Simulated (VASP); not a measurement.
Write the native input for VASP 6.6.1 that does the following.

```yaml
Task: single point
Functional: PBE
Potentials_or_basis: VASP PAW PBE potentials, release 64 (Si, S)
Cutoff: 520 eV
k_mesh: 9 × 9 × 1
Occupations: gaussian, width 0.05 eV
Spin: collinear spin
Starting_moments: "[0.0, 0.0, 0.0, 0.0, 0.0, 0.0, 0.0, 0.0, 2.0] μB"
Dipole_correction: yes
Further_INCAR_settings: ALGO = Normal; EDIFF = 1e-07; NBANDS = 33
```

The structure of Si8S lies in POSCAR:

```
Si8S
1.0
    3.8510821778      0.0000000000      0.0000000000
   -1.9255410889      3.3351349981      0.0000000000
    0.0000000000      0.0000000000     25.7458743948
Si S
8 1
Direct
    0.6666666667      0.3333333333      0.1553646980
    0.3333333333      0.6666666667      0.1864797875
    0.3333333333      0.6666666667      0.2789705447
    0.6666666667      0.3333333333      0.3100856343
    0.6666666667      0.3333333333      0.4023777094
    0.3333333333      0.6666666667      0.4328816174
    0.3333333333      0.6666666667      0.5270845181
    0.6666666667      0.3333333333      0.5533264933
    0.6666666667      0.6666666667      0.6175312133
```

One way to write it, as run:

INCAR

```
SYSTEM = Si8S
  ALGO = Normal
  DIPOL = 0.5 0.5 0.385
  EDIFF = 1E-7
  ENCUT = 520
  GGA = PE
  IDIPOL = 3
  ISIF = 2
  ISMEAR = 0
  ISPIN = 2
  KPAR = 4
  LASPH = .TRUE.
  LCHARG = .FALSE.
  LDIPOL = .TRUE.
  LORBIT = 11
  LREAL = .FALSE.
  LWAVE = .FALSE.
  MAGMOM = 0 0 0 0 0 0 0 0 2
  NBANDS = 33
  NELM = 150
  PREC = Accurate
  SIGMA = 0.05
```

KPOINTS

```
k-points
0
G
  9 9 1
  0 0 0
```

Potentials or basis: VASP PAW PBE potentials, release 64 (Si, S).

Launch:

```sh
$ cat potpaw_PBE.64/Si/POTCAR potpaw_PBE.64/S/POTCAR > POTCAR
$ mpirun -np 4 vasp_std > vasp.out
```

It gave:

```
Largest force                                         : 0.624 eV/Å
Net moment                                            : -0.61 μB per cell
Site moments                                          : Si -0.20, -0.02, -0.04, -0.01, -0.00, +0.01, +0.00 (each value once); S +0.08 μB
Valence electrons inside the program's atomic spheres : Si 1.64, 1.67, 1.68, 1.66 (each value once); S 3.67
```

Caveat: a moment this small can come from the mesh or the smearing.

Run time: 20 min on 4 MPI ranks on Oxide Virtual Turin-like Processor, with other jobs on the host, peak memory 1 GiB a rank.
